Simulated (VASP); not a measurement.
Wanted: the native input for a VASP 6.6.1 run.

| Property | Result |
| --- | --- |
| Task | single point |
| Functional | PBE |
| Potentials or basis | VASP PAW PBE potentials, release 64 (C, Si) |
| Cutoff | 600 eV |
| k mesh | 6 × 6 × 6 |
| Occupations | gaussian, width 0.01 eV |
| Spin | no spin polarisation |
| Dipole correction | no |
| Further INCAR settings | ALGO = Normal; EDIFF = 1e-06; NBANDS = 16 |

The structure of SiC3 lies in POSCAR:

```
SiC3
1.0
    1.4154339597      0.8172011777      4.6700734294
   -1.4154339597      0.8172011777      4.6700734294
    0.0000000000     -1.6344023553      4.6700734294
C Si
3 1
Direct
    1.0082378924      0.0082378924      0.0082378924
    0.4889604674      0.4889604674      0.4889604674
    0.3791724034      0.3791724034      0.3791724034
    0.8736292368      0.8736292368      0.8736292368
```

The input as run:

INCAR

```
  PREC = Accurate
  ENCUT = 600
  EDIFF = 1E-6
  ISMEAR = 0
  SIGMA = 0.01
  LREAL = False
  LASPH = True
  NELM = 120
  ALGO = Normal
  ISIF = 2
  LWAVE = False
  LCHARG = False
  GGA = PE
  NBANDS = 16
  GGA_COMPAT = False
```

KPOINTS

```
Automatic mesh
0
Gamma
  6 6 6
```

Potentials or basis: VASP PAW PBE potentials, release 64 (C, Si).

Launch:

```console
$ cat potpaw_PBE.64/C/POTCAR potpaw_PBE.64/Si/POTCAR > POTCAR
$ mpirun -np 1 vasp_std > vasp.out
```

It gave:

| Item | Value |
| --- | --- |
| Pressure | 3.2 GPa |
| Largest force | 0.298 eV/Å |
| Band gap on the k mesh | 1.58 eV (least direct gap 3.20 eV) |

Caveat: the k points lie up to 0.43 Å⁻¹ apart.

It took 71 s on 1 thread of AMD EPYC 7R13, on a shared host, peak memory 0.23 GiB.
